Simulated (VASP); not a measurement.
Write the native input for VASP 6.6.1 that does the following.

```
Task                   : relaxation of the atoms
Functional             : r2SCAN
Potentials or basis    : VASP PAW PBE potentials, release 64 (Al, Ga_d, N)
Cutoff                 : 520 eV
k mesh                 : 8 × 8 × 6
Occupations            : gaussian, width 0.02 eV
Spin                   : no spin polarisation
Dipole correction      : no
Further INCAR settings : ALGO = Normal; EDIFF = 1e-07; IBRION = 2; EDIFFG = -0.008; NSW = 60
```

Crystal: AlGaN2.

```
Al Ga N
1.0
     3.13853    0.00000    0.00000
     0.00000    3.13853    0.00000
     0.00000    0.00000    4.68770
Al Ga N
1 1 2
Direct
  0.50000 0.50000 0.50000
  0.00000 0.00000 0.00000
  0.50000 0.00000 0.73963
  0.00000 0.50000 0.26037
```

This cell differs from its parent crystal: strain along c alone, the other axes held: +6.0 %.

The input as run:

POSCAR

```
AlGaN2
1.0
    3.1385264203      0.0000000000      0.0000000000
    0.0000000000      3.1385264203      0.0000000000
    0.0000000000      0.0000000000      4.6876981322
Al Ga N
1 1 2
Direct
    0.5000000000      0.5000000000      0.5000000000
    0.0000000000      0.0000000000      0.0000000000
    0.5000000000      0.0000000000      0.7396338529
    0.0000000000      0.5000000000      0.2603661471
```

INCAR.step1

```
SYSTEM = AlGaN2
ALGO = Normal
EDIFF = 1E-4
ENCUT = 520
GGA = PE
ISMEAR = 0
LASPH = .True.
LCHARG = .False.
LREAL = .False.
LWAVE = .True.
NELM = 60
PREC = Accurate
SIGMA = 0.02
```

INCAR.step2

```
SYSTEM = AlGaN2
ALGO = Normal
EDIFF = 1E-7
EDIFFG = -0.008
ENCUT = 520
IBRION = 2
ISIF = 2
ISMEAR = 0
ISTART = 1
LASPH = .True.
LCHARG = .False.
LMIXTAU = .True.
LREAL = .False.
LWAVE = .False.
METAGGA = R2SCAN
NELM = 60
NSW = 60
PREC = Accurate
SIGMA = 0.02
```

KPOINTS

```
k-points
0
Gamma
  8 8 6
  0 0 0
```

Potentials or basis: VASP PAW PBE potentials, release 64 (Al, Ga_d, N).

Launch:

```bash
$ cat potpaw_PBE.64/Al/POTCAR potpaw_PBE.64/Ga_d/POTCAR potpaw_PBE.64/N/POTCAR > POTCAR
$ cp INCAR.step1 INCAR
$ mpirun -np 1 vasp_std > vasp.out
$ cp INCAR.step2 INCAR
$ mpirun -np 1 vasp_std > vasp.out
```

It gave:

```json
{
 "Energy gained by relaxing": "0.0 meV/atom",
 "Ionic steps": "2",
 "Pressure after relaxing": "-10.4 GPa",
 "Largest force after relaxing": "0.008 eV/Å",
 "Band gap on the k mesh": "2.83 eV"
}
```

Caveat: the cell differs from its parent crystal (strain along c alone, the other axes held: +6.0 %); the PAW data sets were made with another functional, which shifts forces and pressure a little.

It took 3.8 min on 1 thread of Intel Xeon 8259CL (shared host), peak memory 0.2 GiB.
